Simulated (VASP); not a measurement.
# Pt (Fm-3m) in VASP: relaxation of volume and atoms at fixed shape with LDA

Aim: the relaxation of volume and atoms at fixed shape of Pt with LDA.

Program: VASP 6.6.1. These are calculated values, not measurements. Logs are shortened: lines on timing, memory, paths and dates and some standing lists are left out, and cuts for length are marked.

## (1) The cell of the first run

The structure is cubic, space group Fm-3m (No. 225). Conventional cell: a = 3.922 Å, b = 3.922 Å, c = 3.922 Å, α = 90.00°, β = 90.00°, γ = 90.00°. Pt (site symmetry m-3m) has 12 Pt at 2.77 Å within 3.7 Å.

## (2) Relaxation of volume and atoms at fixed shape, LDA

Contents of INCAR:

```
  PREC = Accurate
  ENCUT = 500
  EDIFF = 1E-7
  ISMEAR = -1
  SIGMA = 0.05
  LREAL = F
  LASPH = T
  NELM = 120
  ALGO = Normal
  ISIF = 8
  LWAVE = F
  LCHARG = F
  GGA = CA
  IBRION = 2
  NSW = 80
  EDIFFG = -0.01
  GGA_COMPAT = F
  NELMIN = 4
```

Contents of KPOINTS:

```
Automatic mesh
0
Gamma
  11 11 11
```

Contents of POSCAR:

```
Pt
1.0
    0.0000000000      1.9609000000      1.9609000000
    1.9609000000      0.0000000000      1.9609000000
    1.9609000000      1.9609000000      0.0000000000
Pt
1
Direct
    0.0000000000      0.0000000000      0.0000000000
```

Potentials or basis: VASP PAW LDA potentials, release 64 (Pt).

On the command line:

```
$ cat potpaw_LDA.64/Pt/POTCAR > POTCAR
$ mpirun -np 1 vasp_std > vasp.out
```

OUTCAR:

```text
PREC = Accurate
   ENCUT = 500
   EDIFF = 1E-7
   ISMEAR = -1
   LREAL = F
   LASPH = T
   NELM = 120
   ISIF = 8
   GGA = CA
   IBRION = 2
   NSW = 80
   EDIFFG = -0.01
   NELMIN = 4

 ion  position               nearest neighbor table
   1  0.000  0.000  0.000-

  LATTYP: Found a face centered cubic cell.
 ALAT       =     3.9218000000

  Lattice vectors:

 A1 = (   0.0000000000,   1.9609000000,   1.9609000000)
 A2 = (   1.9609000000,   0.0000000000,   1.9609000000)
 A3 = (   1.9609000000,   1.9609000000,   0.0000000000)

Analysis of symmetry for initial positions (statically):
=====================================================================
 Subroutine PRICEL returns:
 Original cell was already a primitive cell.

 Routine SETGRP: Setting up the symmetry group for a
 face centered cubic supercell.

 Subroutine GETGRP returns: Found 48 space group operations
 (whereof 48 operations were pure point group operations)
 out of a pool of 48 trial point group operations.

The static configuration has the point symmetry O_h .

Analysis of symmetry for dynamics (positions and initial velocities):
=====================================================================
 Subroutine PRICEL returns:
 Original cell was already a primitive cell.

 Routine SETGRP: Setting up the symmetry group for a
 face centered cubic supercell.

 Subroutine GETGRP returns: Found 48 space group operations
 (whereof 48 operations were pure point group operations)
 out of a pool of 48 trial point group operations.

The dynamic configuration has the point symmetry O_h .

 Subroutine INISYM returns: Found 48 space group operations
 (whereof 48 operations are pure point group operations),
 and found     1 'primitive' translations

----------------------------------------------------------------------------------------

                                     Primitive cell

  volume of cell :      15.0798

  direct lattice vectors                    reciprocal lattice vectors
     0.000000000  1.960900000  1.960900000    -0.254984956  0.254984956  0.254984956
     1.960900000  0.000000000  1.960900000     0.254984956 -0.254984956  0.254984956
     1.960900000  1.960900000  0.000000000     0.254984956  0.254984956 -0.254984956
[... 94 lines left out ...]
   NUPDOWN=      -1.0000    fix difference up-down
   EMIN   =  10.00;   EMAX   =-10.00  energy-range for DOS
   EFERMI =   0.00;   METHOD = LEGACY
   ISMEAR =    -1;   SIGMA  =   0.05  broadening in eV -4-tet -1-fermi 0-gaus
   EFERMI_NEDOS =   21; number of points for ismear=-14 and -15
   IALGO  =     38    algorithm
   IMIX   =      4    mixing-type and parameters
     AMIX     =   0.40;   BMIX     =  1.00
     AMIX_MAG =   1.60;   BMIX_MAG =  1.00
  volume/ion in A,a.u.               =      15.08       101.76
  Fermi-wavevector in a.u.,A,eV,Ry     =   1.427609  2.697791 27.729605  2.038068
  Thomas-Fermi vector in A             =   2.547760
   LORBIT       =      0    0 simple, 1 ext, 2 COOP (PROOUT), +10 PAW based schemes
   GGA     = CA    functional components
   LHFCALC =     F    Hartree Fock is set to
   AEXX    =    0.0000 exact exchange contribution
   IVDW    =     0    specifies the selected vdW correction
   LEPSILON=     F    determine dielectric tensor
   LRPA    =     F    only Hartree local field effects (RPA)
 conjugate gradient relaxation of ions
 non-spin polarized calculation
  energy-cutoff  :      500.00
  volume of cell :       15.08
 maximum number of plane-waves:       390
   NGX = 11   NGY = 11   NGZ = 11

--------------------------------------- Ionic step        1  -------------------------------------------

 number of electron      10.0000001 magnetization

 Free energy of the ion-electron system (eV)
  ---------------------------------------------------
  ext. energy  EPLUGINS =         0.00000000
  ---------------------------------------------------
  free energy    TOTEN  =        -7.51599487 eV

  energy without entropy =       -7.49878586  energy(sigma->0) =       -7.50739037

------------------------ aborting loop because EDIFF is reached ----------------------------------------

  FORCE on cell =-STRESS in cart. coord.  units (eV):
  Direction    XX          YY          ZZ          XY          YZ          ZX
  --------------------------------------------------------------------------------------
  -------------------------------------------------------------------------------------
  Total       -0.5448037     -0.5448037     -0.5448037      0.0000000      0.0000000     -0.0000000
  in kB      -57.8834316    -57.8834316    -57.8834316      0.0000000      0.0000000     -0.0000000
  external PRESSURE =     -57.8834316 kB  Pullay stress =       0.0000000 kB
[... 92 lines left out ...]
--------------------------------------- Ionic step        4  -------------------------------------------

 number of electron      10.0000000 magnetization

 Free energy of the ion-electron system (eV)
  ---------------------------------------------------
  ext. energy  EPLUGINS =         0.00000000
  ---------------------------------------------------
  free energy    TOTEN  =        -7.52146826 eV

  energy without entropy =       -7.50479791  energy(sigma->0) =       -7.51313308

 E-fermi :  11.4827     XC(G=0): -13.8045

 val. band max:       11.4776136434   @ k =  -0.4545   0.1818   0.0000
 cond. band min:      11.4879353949   @ k =   0.4545   0.0000   0.0000
 fundamental gap:      0.0103217515
 Fermi energy:        11.4827138658

 k-point     1 :       0.0000    0.0000    0.0000
  band No.  band energies     occupation
      1       1.0609      2.00000
      2       7.5787      2.00000
      3       7.5787      2.00000
      4       7.5787      2.00000
      5       9.8449      2.00000
      6       9.8449      2.00000
      7      26.0941      0.00000
      8      31.1309      0.00000
      9      31.1309      0.00000
[... 265 lines left out ...]
 k-point    24 :      -0.1818    0.1818    0.0000
  band No.  band energies     occupation
      1       4.0476      2.00000
      2       6.6375      2.00000
      3       7.7911      2.00000
      4       8.7967      2.00000
      5       8.8832      2.00000
      6      11.4416      1.38953
      7      25.1188      0.00000
      8      27.7896      0.00000
      9      30.6068      0.00000

 [... further k-points ...]

------------------------ aborting loop because EDIFF is reached ----------------------------------------

  FORCE on cell =-STRESS in cart. coord.  units (eV):
  Direction    XX          YY          ZZ          XY          YZ          ZX
  --------------------------------------------------------------------------------------
  -------------------------------------------------------------------------------------
  Total       -0.0016258     -0.0016258     -0.0016258      0.0000000      0.0000000      0.0000000
  in kB       -0.1761958     -0.1761958     -0.1761958      0.0000000      0.0000000      0.0000000
  external PRESSURE =      -0.1761958 kB  Pullay stress =       0.0000000 kB
[... 16 lines left out ...]
  FREE ENERGIE OF THE ION-ELECTRON SYSTEM (eV)
  ---------------------------------------------------
  free  energy   TOTEN  =        -7.5214682602 eV

  energy  without entropy=       -7.5047979091  energy(sigma->0) =       -7.51313308

 reached required accuracy - stopping structural energy minimisation
```

OSZICAR:

```text
N       E                     dE             d eps       ncg     rms          rms(c)
DAV:   1     0.348832350679E+02    0.34883E+02   -0.53915E+03  1048   0.999E+02
DAV:   2    -0.746809887905E+01   -0.42351E+02   -0.39927E+02  1051   0.182E+02
[... 28 lines left out ...]
   3 F= -.75214649E+01 E0= -.75131236E+01  d E =-.546999E-02
       N       E                     dE             d eps       ncg     rms          rms(c)
DAV:   1    -0.752148518937E+01   -0.20375E-04   -0.40726E-04  1018   0.218E-01    0.298E-02
DAV:   2    -0.752146921668E+01    0.15973E-04   -0.47095E-05  1009   0.620E-02    0.119E-02
DAV:   3    -0.752146821393E+01    0.10027E-05   -0.50162E-06  1059   0.190E-02    0.600E-03
DAV:   4    -0.752146826021E+01   -0.46281E-07   -0.17884E-07  1066   0.321E-03
   4 F= -.75214683E+01 E0= -.75131331E+01  d E =-.547339E-02
```

Wall time 21 s (1 thread of Intel Xeon 8481C, shared host); peak memory 0.13 GiB.

Results:

| Quantity | Value |
| --- | --- |
| Free energy | -7.5215 eV |
| Relaxed volume | 14.78 Å³/atom |
| Relaxed cell | a = 2.755 Å, b = 2.755 Å, c = 2.755 Å, α = 60.00°, β = 60.00°, γ = 60.00° |
| Space group after relaxing (to 0.1 Å) | Fm-3m (No. 225) |
| Energy gained by relaxing | 5.5 meV/atom |
| Ionic steps | 4 |
| Pressure after relaxing | 0.0 GPa |
| Band gap on the k mesh | zero (bands 5 and 6 overlap by 2.19 eV) |

Step by step:
```
step  energy change (eV)  largest force (eV/Å)  pressure (GPa)  volume (Å³)
   1              0.0000                0.0000           -5.79        15.08
   2              0.0493                0.0000           21.73        13.92
   3             -0.0055                0.0000           -0.15        14.79
   4             -0.0055                0.0000           -0.02        14.78
```

Final structure:
```yaml
crystal:
  lattice:
    - [0.00000, 1.94799, 1.94799]
    - [1.94799, 0.00000, 1.94799]
    - [1.94799, 1.94799, 0.00000]
  atoms:
    - { symbol: Pt, position: [0.00000, 0.00000, 0.00000] }
```

Caveat: spin-orbit coupling is left out, which moves the levels of the heavy elements.
